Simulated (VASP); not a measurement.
## Be12H2S: single point with PBEsol

Be12H2S, a slab with vacuum:

```
Be S H
1.0
     4.58000    0.00000    0.00000
     2.29000    3.96640    0.00000
     0.00000    0.00000   15.58843
Be S H
12 1 2
Direct
  0.00000 0.00000 0.06415
  0.50000 0.00000 0.06415
  0.00000 0.50000 0.06415
  0.50000 0.50000 0.06415
  0.82830 0.34039 0.17795
  0.33535 0.33995 0.17705
  0.83257 0.83720 0.17542
  0.33476 0.83447 0.18018
  0.99264 0.01020 0.28834
  0.50129 0.01270 0.28806
  0.00187 0.50708 0.28769
  0.49834 0.51235 0.30267
  0.51123 0.58162 0.45452
  0.62720 0.80245 0.46626
  0.19679 0.82156 0.48164
```

```
Program                : VASP 6.6.1
Task                   : single point
Functional             : PBEsol
Potentials or basis    : VASP PAW PBE potentials, release 64 (Be, S, H)
Cutoff                 : 520 eV
k mesh                 : 4 × 4 × 1
Occupations            : gaussian, width 0.15 eV
Spin                   : no spin polarisation
Dipole correction      : no
Further INCAR settings : ALGO = Normal; EDIFF = 1e-06; NBANDS = 29; NELMDL = -8
```

* Largest force: 0.257 eV/Å
* Band gap on the k mesh: zero (bands 16 and 17 overlap by 1.55 eV)

Forces on the atoms (eV/Å):
```
Be   0.146  0.016 -0.028
Be  -0.102 -0.034 -0.031
Be  -0.021  0.044 -0.101
Be   0.062  0.168  0.185
Be  -0.002  0.005  0.001
Be  -0.004  0.008 -0.009
Be   0.006  0.002 -0.001
Be  -0.006 -0.005 -0.002
Be   0.013 -0.018  0.026
Be   0.004 -0.006  0.019
Be   0.012  0.020  0.014
Be  -0.026 -0.012  0.007
S    0.001  0.080  0.058
H   -0.108 -0.153 -0.096
H    0.026 -0.116 -0.042
```

Levels at points of the mesh, in eV from the Fermi level:
```csv
k point,band 12,band 13,band 14,band 15,band 16,band 17,band 18,band 19,band 20,band 21
"(0.00, 0.00, 0.00)",-1.82,-1.81,-1.71,-1.70,-1.64,-1.08,1.69,2.32,2.88,2.98
"(0.50, 0.00, 0.00)",-2.04,-1.93,-1.28,0.29,0.42,0.66,1.32,2.14,3.36,3.52
"(0.50, 0.50, 0.00)",-2.05,-1.90,-1.30,0.29,0.45,0.63,1.25,2.16,3.36,3.51
"(0.00, 0.50, 0.00)",-2.06,-1.83,-1.29,0.45,0.47,0.57,1.31,2.91,3.37,3.52
```

Run time: 2.6 min on 1 thread of Intel Xeon 8481C, on a shared host, peak memory 0.43 GiB.

Caveat: the k points lie up to 0.40 Å⁻¹ apart, too coarse for converged energies and pressures of a metal; there is no dipole correction, which matters where the two faces differ; the PAW data sets were made with another functional, which shifts forces and pressure a little.
